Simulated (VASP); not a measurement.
# NbSi31 (a cell with a defect) in VASP: relaxation of the atoms with PBE

Aim: the relaxation of the atoms of NbSi31 (a cell with a defect) with PBE.

All numbers are computed with VASP 6.6.1; they aren't measurements. Logs are shortened: lines on timing, memory, paths and dates and some standing lists are left out, and cuts for length are marked.

### Step 1. The cell of the first run

The cell holds a defect, 32 atoms: a = 9.474 Å, b = 9.474 Å, c = 9.474 Å, α = 109.47°, β = 109.47°, γ = 109.47°.

### Step 2. Relaxation of the atoms, PBE

Input file INCAR:

```
PREC     = Accurate       # precision mode
ENCUT    = 520            # plane-wave cutoff, eV
EDIFF    = 1E-7           # SCF threshold, eV
ISMEAR   = 0              # smearing method
SIGMA    = 0.02           # smearing width, eV
LREAL    = Auto         
LASPH    = T              # aspherical terms in the spheres
NELM     = 60             # most SCF steps
ALGO     = Normal         # electronic algorithm
ISIF     = 2              # what is computed and relaxed
LWAVE    = F              # write WAVECAR
LCHARG   = F              # write CHGCAR
GGA      = PE             # functional
IBRION   = 2              # ionic algorithm
NSW      = 60             # ionic steps
EDIFFG   = -0.03          # ionic threshold
NELECT   = 136.0        
KPAR     = 2
```

Input file KPOINTS:

```
Automatic mesh
0
Gamma
  2 2 2
  0.5 0.5 0.5
```

Input file POSCAR:

```
NbSi31
1.0
   -5.4700936474     -5.4700936474     -5.4700936474
    5.4700936474      5.4700936474     -5.4700936474
    5.4700936474     -5.4700936474      5.4700936474
Nb Si
1 31
Direct
    0.5000000000      0.7500000000      0.5000000000
    0.5000000000      0.4968455498      0.7516376768
    0.2468455498      0.7500000000      0.7516376768
    0.5000000000      0.2500000000      0.0000000000
    0.2483623232      0.4983623232     -0.0047921271
    0.0000000000      0.7500000000      0.0000000000
    0.5000000000      0.0016376768      0.2468455498
    0.2483623232      0.2452078729      0.2483623232
   -0.0047921271      0.4983623232      0.2483623232
    0.7516376768      0.7500000000      0.2468455498
    0.2468455498      0.0016376768      0.5000000000
    0.0000000000      0.2500000000      0.5000000000
    0.7516376768      0.4968455498      0.5000000000
    0.0047921271      0.0031544502      0.7531544502
    0.7531544502      0.2547921271      0.7531544502
    0.7531544502      0.0031544502      0.0047921271
    0.5000000000      0.7500000000      0.7649321392
    0.5000000000      0.4987378823      0.0009101484
    0.2487378823      0.7500000000      0.0009101484
    0.5000000000      0.2509101484      0.2487378823
    0.2350678608      0.4850678608      0.2350678608
    0.0009101484      0.7500000000      0.2487378823
    0.5000000000      0.0149321392      0.5000000000
    0.2487378823      0.2509101484      0.5000000000
    0.0009101484      0.4987378823      0.5000000000
    0.7649321392      0.7500000000      0.5000000000
    0.2521722661      0.0012621177      0.7512621177
    0.9990898516      0.2490898516      0.7478277339
    0.7512621177      0.5021722661      0.7512621177
   -0.0009101484     -0.0021722661     -0.0009101484
    0.7478277339      0.2490898516     -0.0009101484
    0.7512621177      1.0012621177      0.2521722661
```

Potentials or basis: VASP PAW PBE potentials, release 64 (Nb_sv, Si).

Run with:

```sh
$ cat potpaw_PBE.64/Nb_sv/POTCAR potpaw_PBE.64/Si/POTCAR > POTCAR
$ mpirun -np 4 vasp_std > vasp.out
```

OUTCAR:

```text
PREC = Accurate
   ENCUT = 520
   EDIFF = 1E-7
   ISMEAR = 0
   LREAL = Auto
   LASPH = T
   NELM = 60
   ISIF = 2
   GGA = PE
   IBRION = 2
   NSW = 60
   EDIFFG = -0.03
   NELECT = 136.0

 ion  position               nearest neighbor table
   1  0.500  0.750  0.500-  17 2.51  21 2.51  23 2.51  26 2.51
   2  0.500  0.497  0.752-  18 2.36  17 2.36  24 2.37  29 2.37
   3  0.247  0.750  0.752-  19 2.36  17 2.36  25 2.37  27 2.37
   4  0.500  0.250  0.000-  18 2.35  20 2.35  27 2.35  31 2.35
   5  0.248  0.498  0.995-  28 2.36  21 2.36  18 2.37  19 2.37
   6  0.000  0.750  0.000-  19 2.35  22 2.35  29 2.35  30 2.35
[... 24 lines left out ...]
  31  0.748  0.249  0.999-   4 2.35   9 2.36  15 2.37  16 2.37
  32  0.751  0.001  0.252-  12 2.35  16 2.36   7 2.37  10 2.37

  LATTYP: Found a body centered cubic cell.
 ALAT       =    10.9401872948

  Lattice vectors:

 A1 = (  -5.4700936474,  -5.4700936474,  -5.4700936474)
 A2 = (   5.4700936474,   5.4700936474,  -5.4700936474)
 A3 = (   5.4700936474,  -5.4700936474,   5.4700936474)

Analysis of symmetry for initial positions (statically):
=====================================================================
 Subroutine PRICEL returns:
 Original cell was already a primitive cell.

 Routine SETGRP: Setting up the symmetry group for a
 body centered cubic supercell.

 Subroutine GETGRP returns: Found 24 space group operations
 (whereof  2 operations were pure point group operations)
 out of a pool of 48 trial point group operations.

The static configuration has the point symmetry C_1h.
 The point group associated with its full space group is T_d .

Analysis of symmetry for dynamics (positions and initial velocities):
=====================================================================
 Subroutine PRICEL returns:
 Original cell was already a primitive cell.

 Routine SETGRP: Setting up the symmetry group for a
 body centered cubic supercell.

 Subroutine GETGRP returns: Found 24 space group operations
 (whereof  2 operations were pure point group operations)
 out of a pool of 48 trial point group operations.

The dynamic configuration has the point symmetry C_1h.
 The point group associated with its full space group is T_d .

 Subroutine INISYM returns: Found 24 space group operations
 (whereof  2 operations are pure point group operations),
 and found     1 'primitive' translations

----------------------------------------------------------------------------------------

                                     Primitive cell

  volume of cell :     654.7029

  direct lattice vectors                    reciprocal lattice vectors
    -5.470093647 -5.470093647 -5.470093647     0.000000000 -0.091406113 -0.091406113
     5.470093647  5.470093647 -5.470093647     0.091406113  0.000000000 -0.091406113
     5.470093647 -5.470093647  5.470093647     0.091406113 -0.091406113  0.000000000

  length of vectors
     9.474480119  9.474480119  9.474480119     0.129267765  0.129267765  0.129267765

  position of ions in fractional coordinates (direct lattice)
     0.500000000  0.750000000  0.500000000
     0.500000000  0.496845550  0.751637677
     0.246845550  0.750000000  0.751637677
     0.500000000  0.250000000  0.000000000
     0.248362323  0.498362323  0.995207873
     0.000000000  0.750000000  0.000000000
[... 24 lines left out ...]
     0.747827734  0.249089852  0.999089852
     0.751262118  0.001262118  0.252172266

  ion indices of the primitive-cell ions
   primitive index   ion index
                 1           1
                 2           2
                 3           3
                 4           4
                 5           5
                 6           6
[... 24 lines left out ...]
                31          31
                32          32

----------------------------------------------------------------------------------------

 KPOINTS: Automatic mesh

Automatic generation of k-mesh.
 Grid dimensions read from file:
 generate k-points for:    2    2    2

 Generating k-lattice:

  Cartesian coordinates                     Fractional coordinates (reciprocal lattice)
     0.000000000 -0.045703057 -0.045703057     0.500000000  0.000000000  0.000000000
     0.045703057  0.000000000 -0.045703057     0.000000000  0.500000000  0.000000000
     0.045703057 -0.045703057  0.000000000     0.000000000  0.000000000  0.500000000

  Length of vectors
     0.064633883  0.064633883  0.064633883

  Shift w.r.t. Gamma in fractional coordinates (k-lattice)
     0.500000000  0.500000000  0.500000000

 Subroutine IBZKPT returns following result:
 ===========================================

 Found      2 irreducible k-points:

 Following reciprocal coordinates:
            Coordinates               Weight
  0.250000  0.250000  0.250000      2.000000
 -0.250000  0.250000  0.250000      6.000000
   k-points           NKPTS =      2   k-points in BZ     NKDIM =      2   number of bands    NBANDS=     86
   number of dos      NEDOS =    301   number of ions     NIONS =     32
   total plane-waves  NPLWV = 343000
   dimension x,y,z NGX =    70 NGY =   70 NGZ =   70
   dimension x,y,z NGXF=   140 NGYF=  140 NGZF=  140
   ions per type =               1  31
   NGX,Y,Z   is equivalent  to a cutoff of  12.28, 12.28, 12.28 a.u.
   NGXF,Y,Z  is equivalent  to a cutoff of  24.57, 24.57, 24.57 a.u.
 SYSTEM =  unknown system
   PREC   = accura    normal or accurate (medium, high low for compatibility)
   ISTART =      0    job   : 0-new  1-cont  2-samecut
   ICHARG =      2    charge: 1-file 2-atom 10-const
   ISPIN  =      1    spin polarized calculation?
   LNONCOLLINEAR =      F non collinear calculations
   LSORBIT =      F    spin-orbit coupling
   LASPH  =      T    aspherical Exc in radial PAW
   ENCUT  =  520.0 eV  38.22 Ry    6.18 a.u.  17.62 17.62 17.62*2*pi/ulx,y,z
   NELM   =     60;   NELMIN=  2; NELMDL= -5     # of ELM steps
   EDIFF  = 0.1E-06   stopping-criterion for ELM
   LREAL  =      T    real-space projection
   EDIFFG = -.3E-01   stopping-criterion for IOM
   NSW    =     60    number of steps for IOM
   IBRION =      2    ionic relax: 0-MD 1-quasi-New 2-CG
   NFREE  =      1    steps in history (QN), initial steepest desc. (CG)
   ISIF   =      2    stress and relaxation
   ISYM   =      2    0-nonsym 1-usesym 2-fastsym
   POTIM  = 0.5000    time-step for ionic-motion
   TEBEG  =    0.0;   TEEND  =   0.0 temperature during run
   PSTRESS=    0.0 pullay stress
   NELECT =     136.0000    total number of electrons
   NUPDOWN=      -1.0000    fix difference up-down
   EMIN   =  10.00;   EMAX   =-10.00  energy-range for DOS
   EFERMI =   0.00;   METHOD = LEGACY
   ISMEAR =     0;   SIGMA  =   0.02  broadening in eV -4-tet -1-fermi 0-gaus
   EFERMI_NEDOS =   21; number of points for ismear=-14 and -15
   IALGO  =     38    algorithm
   IMIX   =      4    mixing-type and parameters
     AMIX     =   0.40;   BMIX     =  1.00
     AMIX_MAG =   1.60;   BMIX_MAG =  1.00
  volume/ion in A,a.u.               =      20.46       138.07
  Fermi-wavevector in a.u.,A,eV,Ry     =   0.969556  1.832196 12.790013  0.940039
  Thomas-Fermi vector in A             =   2.099619
   LORBIT       =      0    0 simple, 1 ext, 2 COOP (PROOUT), +10 PAW based schemes
   GGA     = PE    functional components
   LHFCALC =     F    Hartree Fock is set to
   AEXX    =    0.0000 exact exchange contribution
   IVDW    =     0    specifies the selected vdW correction
   LEPSILON=     F    determine dielectric tensor
   LRPA    =     F    only Hartree local field effects (RPA)
 conjugate gradient relaxation of ions
 non-spin polarized calculation
 Gauss-broadening in eV      SIGMA  =   0.02
  energy-cutoff  :      520.00
  volume of cell :      654.70
 maximum number of plane-waves:     17628
 NGX is ok and might be reduce to    70

--------------------------------------- Ionic step        1  -------------------------------------------

 number of electron     136.0000005 magnetization

 Free energy of the ion-electron system (eV)
  ---------------------------------------------------
  ext. energy  EPLUGINS =         0.00000000
  ---------------------------------------------------
  free energy    TOTEN  =      -180.84277281 eV

  energy without entropy =     -180.84277281  energy(sigma->0) =     -180.84277281

------------------------ aborting loop because EDIFF is reached ----------------------------------------

  FORCE on cell =-STRESS in cart. coord.  units (eV):
  Direction    XX          YY          ZZ          XY          YZ          ZX
  --------------------------------------------------------------------------------------
  -------------------------------------------------------------------------------------
  Total       -4.2999592     -4.2999592     -4.2999592      0.0000000      0.0000000      0.0000000
  in kB      -10.5227836    -10.5227836    -10.5227836      0.0000000      0.0000000      0.0000000
  external PRESSURE =     -10.5227836 kB  Pullay stress =       0.0000000 kB
[... 183 lines left out ...]
  energy  without entropy=     -180.8520198980  energy(sigma->0) =     -180.85201990

--------------------------------------- Ionic step        4  -------------------------------------------

 number of electron     136.0000005 magnetization

 Free energy of the ion-electron system (eV)
  ---------------------------------------------------
  ext. energy  EPLUGINS =         0.00000000
  ---------------------------------------------------
  free energy    TOTEN  =      -180.85363094 eV

  energy without entropy =     -180.85363094  energy(sigma->0) =     -180.85363094

 E-fermi :   5.1432     XC(G=0):  -9.3722

 val. band max:        5.0148610745   @ k =  -0.2500   0.2500   0.2500
 cond. band min:       5.6635874468   @ k =   0.2500   0.2500   0.2500
 fundamental gap:      0.6487263722
 Fermi energy:         5.1431962295

 k-point     1 :       0.2500    0.2500    0.2500
  band No.  band energies     occupation
      1     -49.5601      2.00000
      2     -25.6426      2.00000
      3     -25.6426      2.00000
      4     -25.6426      2.00000
      5      -5.3160      2.00000
      6      -5.3160      2.00000
[... 72 lines left out ...]
     79       7.3974      0.00000
     80       7.4184      0.00000

 k-point     2 :      -0.2500    0.2500    0.2500
  band No.  band energies     occupation
      1     -49.5601      2.00000
      2     -25.6426      2.00000
      3     -25.6426      2.00000
      4     -25.6426      2.00000
      5      -5.7686      2.00000
      6      -4.8049      2.00000
[... 72 lines left out ...]
     79       7.9269      0.00000
     80       8.0213      0.00000
 [bands above 80 left out]

------------------------ aborting loop because EDIFF is reached ----------------------------------------

  FORCE on cell =-STRESS in cart. coord.  units (eV):
  Direction    XX          YY          ZZ          XY          YZ          ZX
  --------------------------------------------------------------------------------------
  -------------------------------------------------------------------------------------
  Total       -4.5231524     -4.5231524     -4.5231524      0.0000000      0.0000000      0.0000000
  in kB      -11.0689781    -11.0689781    -11.0689781      0.0000000      0.0000000      0.0000000
  external PRESSURE =     -11.0689781 kB  Pullay stress =       0.0000000 kB
[... 47 lines left out ...]
  FREE ENERGIE OF THE ION-ELECTRON SYSTEM (eV)
  ---------------------------------------------------
  free  energy   TOTEN  =      -180.8536309359 eV

  energy  without entropy=     -180.8536309359  energy(sigma->0) =     -180.85363094

 reached required accuracy - stopping structural energy minimisation
```

Run time: 3.3 min. Hardware: 4 MPI ranks of Intel Xeon Platinum 8259CL at 2.50GHz (Skylake/Cascade Lake), shared host; peak memory 0.51 GiB.

What came out:

| Property | Result |
| --- | --- |
| Free energy | -180.8536 eV |
| Energy gained by relaxing | 0.3 meV/atom |
| Ionic steps | 4 |
| Largest force after relaxing | 0.026 eV/Å |

Forces on the atoms (eV/Å):
```
Nb   0.000  0.000  0.000
Si  -0.010 -0.007  0.007
Si   0.007  0.010  0.007
Si   0.000  0.000  0.000
Si  -0.007  0.007 -0.010
Si   0.000  0.000  0.000
Si  -0.010  0.007 -0.007
Si  -0.007 -0.010  0.007
Si   0.010  0.007  0.007
Si  -0.007  0.010 -0.007
Si   0.007  0.007  0.010
Si   0.000  0.000  0.000
Si  -0.007 -0.007  0.010
Si   0.010 -0.007 -0.007
Si   0.007 -0.010 -0.007
Si   0.007 -0.007 -0.010
Si   0.007 -0.007  0.007
Si  -0.025  0.004 -0.004
Si  -0.004  0.025 -0.004
Si  -0.025 -0.004  0.004
Si  -0.007  0.007  0.007
Si   0.004  0.025  0.004
Si   0.007  0.007 -0.007
Si  -0.004 -0.004  0.025
Si   0.004  0.004  0.025
Si  -0.007 -0.007 -0.007
Si   0.025  0.004  0.004
Si   0.004 -0.004 -0.025
Si  -0.004 -0.025  0.004
Si   0.004 -0.025 -0.004
Si   0.025 -0.004 -0.004
Si  -0.004  0.004 -0.025
```

The path:
```tsv
step	energy change (eV)	largest force (eV/Å)	pressure (GPa)
1	0.0000	0.1731	-1.05
2	-0.0091	0.0696	-1.09
3	-0.0092	0.0528	-1.10
4	-0.0109	0.0261	-1.11
```

Final structure:
```cif
data_structure
_symmetry_space_group_name_H-M 'P 1'
_symmetry_Int_Tables_number 1
_cell_length_a 9.4745
_cell_length_b 9.4745
_cell_length_c 9.4745
_cell_angle_alpha 109.471
_cell_angle_beta 109.471
_cell_angle_gamma 109.471
_cell_volume 654.70
loop_
_atom_site_label
_atom_site_type_symbol
_atom_site_fract_x
_atom_site_fract_y
_atom_site_fract_z
_atom_site_occupancy
Nb1 Nb 0.50000 0.75000 0.50000 1
Si1 Si 0.50000 0.49616 0.75097 1
Si2 Si 0.24616 0.75000 0.75097 1
Si3 Si 0.50000 0.25000 0.00000 1
Si4 Si 0.24903 0.49903 0.99519 1
Si5 Si 0.00000 0.75000 0.00000 1
Si6 Si 0.50000 0.00097 0.24616 1
Si7 Si 0.24903 0.24519 0.24903 1
Si8 Si 0.99519 0.49903 0.24903 1
Si9 Si 0.75097 0.75000 0.24616 1
Si10 Si 0.24616 0.00097 0.50000 1
Si11 Si 0.00000 0.25000 0.50000 1
Si12 Si 0.75097 0.49616 0.50000 1
Si13 Si 0.00481 0.00384 0.75384 1
Si14 Si 0.75384 0.25481 0.75384 1
Si15 Si 0.75384 0.00384 0.00481 1
Si16 Si 0.50000 0.75000 0.76636 1
Si17 Si 0.50000 0.49890 0.00106 1
Si18 Si 0.24890 0.75000 0.00106 1
Si19 Si 0.50000 0.25106 0.24890 1
Si20 Si 0.23364 0.48364 0.23364 1
Si21 Si 0.00106 0.75000 0.24890 1
Si22 Si 0.50000 0.01636 0.50000 1
Si23 Si 0.24890 0.25106 0.50000 1
Si24 Si 0.00106 0.49890 0.50000 1
Si25 Si 0.76636 0.75000 0.50000 1
Si26 Si 0.25216 0.00110 0.75110 1
Si27 Si 0.99894 0.24894 0.74784 1
Si28 Si 0.75110 0.50216 0.75110 1
Si29 Si 0.99894 0.99784 0.99894 1
Si30 Si 0.74784 0.24894 0.99894 1
Si31 Si 0.75110 0.00110 0.25216 1
```

Caveat: the cell carries a net charge on a neutralising background, which shifts energy and pressure; the cell is charged against a uniform background, so pressure and absolute levels hang on convention.
